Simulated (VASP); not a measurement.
Au3SI: single point with PBEsol

Au3SI:

```xyz
5
Lattice="6.5698 0.0000 0.0000 0.0000 6.5698 0.0000 0.0000 0.0000 6.5698" Properties=species:S:1:pos:R:3 pbc="T T T"
S     0.0000    0.0000    0.0000
I     3.2849    3.2849    3.2849
Au    3.2849    3.2849    0.0000
Au    3.2849    0.0000    3.2849
Au    0.0000    3.2849    3.2849
```

| Item | Value |
| --- | --- |
| Program | VASP 6.6.1 |
| Task | single point |
| Functional | PBEsol |
| Potentials or basis | VASP PAW PBE potentials, release 64 (S, I, Au) |
| Cutoff | 500 eV |
| k mesh | 4 × 4 × 4 |
| Occupations | gaussian, width 0.05 eV |
| Spin | no spin polarisation |

- Pressure: -4.6 GPa
- Band gap on the k mesh: zero (bands 23 and 24 overlap by 0.05 eV)

Levels at points of the mesh, in eV from the Fermi level:
| k point | band 20 | band 21 | band 22 | band 23 | band 24 | band 25 | band 26 | band 27 |
| --- | --- | --- | --- | --- | --- | --- | --- | --- |
| (0.00, 0.00, 0.00) | -1.54 | -1.04 | -0.10 | -0.10 | -0.06 | -0.06 | -0.06 | 5.31 |
| (0.50, 0.00, 0.00) | -1.42 | -0.97 | -0.09 | -0.03 | -0.03 | 0.27 | 1.34 | 4.85 |
| (0.50, 0.50, 0.00) | -1.33 | -0.44 | -0.06 | -0.06 | 0.01 | 1.47 | 1.47 | 3.29 |
| (0.50, 0.50, 0.50) | -1.19 | -0.14 | -0.14 | -0.14 | 1.42 | 1.42 | 1.42 | 3.72 |

Wall time 75 s on 1 thread of Intel Xeon 8481C (shared host), peak memory 0.36 GiB.

Caveat: the cell stands under tension; the PAW data sets were made with another functional, which shifts forces and pressure a little; spin-orbit coupling is left out, which moves the levels of the heavy elements.
